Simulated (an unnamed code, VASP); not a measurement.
**One calculation of PtSe2, two programs**

Contents of INCAR:

```
PREC = Accurate ; ENCUT = 520
EDIFF = 1E-7 ; ISMEAR = 0
SIGMA = 0.15 ; LREAL = False
LASPH = True ; NELM = 60
ALGO = Normal ; ISIF = 2
LWAVE = False ; LCHARG = False
GGA = PE ; IVDW = 12
NBANDS = 31
```

Contents of KPOINTS:

```
Automatic mesh
0
Gamma
  14 14 5
```

The input POSCAR:

```
PtSe2
1.0
   -3.7240006046      0.0000000000      0.0000000000
   -1.8620003023     -3.2250791273      0.0000000000
   -3.7241868046     -2.1501602542     10.1240000000
Pt Se
2 4
Direct
   -0.5000250000     -0.5000250000      0.7500000000
   -0.1666750000     -0.1666750000      0.2500000000
   -0.2500291667     -0.2500291667      0.8750000000
    0.0833208333      0.0833208333      0.3750000000
    0.5833291667      0.5833291667      0.1250000000
    0.2499791667      0.2499791667      0.6250000000
```

Input for the unnamed code:

```yaml
crystal:
  lattice:
    - [-3.7240006046, 0.0, 0.0]
    - [-1.8620003023, -3.2250791273, 0.0]
    - [-3.7241868046, -2.1501602542, 10.124]
  atoms:
    - { symbol: Pt, position: [-0.500025, -0.500025, 0.75] }
    - { symbol: Pt, position: [-0.166675, -0.166675, 0.25] }
    - { symbol: Se, position: [-0.2500291667, -0.2500291667, 0.875] }
    - { symbol: Se, position: [0.0833208333, 0.0833208333, 0.375] }
    - { symbol: Se, position: [0.5833291667, 0.5833291667, 0.125] }
    - { symbol: Se, position: [0.2499791667, 0.2499791667, 0.625] }
basis:
  ecutwfc: 420
kpoints:
  mp_grid: { grid: [14, 14, 5] }
hamiltonian:
  xc: pbe
  dispersion: d3bj
scf:
  occupations: { method: gaussian, width: 0.15 }
output:
  forces: true
  stress: true
  eigenvalues: true
```

Alike in both runs: task single point; functional PBE; dispersion D3(BJ); k mesh 14 × 14 × 5; occupations gaussian, width 0.15 eV; no spin polarisation.

|  | VASP | unnamed code |
| --- | --- | --- |
| version | VASP 6.6.1 | unnamed code |
| potentials or method | VASP PAW PBE potentials, release 64 (Pt, Se) | scalar-relativistic, plane waves, PAW |
| plane-wave cutoff (eV) | 520 | 420 |
| valence electrons in the cell | 44 | 100 |

|  | VASP | unnamed code | unnamed code less VASP |
| --- | --- | --- | --- |
| gap on the k mesh at the Fermi level (eV) | none | none | - |
| pressure (GPa) | 7.5 | 7.4 | -0.02 |
| traceless stress, the component that is largest in VASP (GPa) | 0.97 | 1.00 | +0.028 |
| rms of the force components (eV/Å) | 0.302 | 0.302 | +0.0002 |

Atom by atom the forces differ by 0.005 eV/Å (rms over components). A gap of «none» marks a metal or a gap that the smearing closes. VASP's potentials hold 44 valence electrons a cell and the unnamed code's 100, so a difference there can come from the potentials and not from the codes.

Neither program's run includes spin-orbit coupling.

How long it took:

|  | unnamed code | VASP |
| --- | --- | --- |
| wall time | 29 s | not given |
| run on | 2 threads | 1 core |
| processor | Intel Xeon Platinum 8488C (Sapphire Rapids) | Intel Xeon 8259CL |
| launch command | `dft run input.yaml --threads 2 --pin off --max-ram 5120MiB --backend cpu --events-out ev --progress --plain --runs-dir out` | `mpirun -np 1 vasp_std > vasp.out` |

Each run was timed once on a shared host, so it is rough. A run may also have computed things that aren't shown. The unnamed code was a development build.
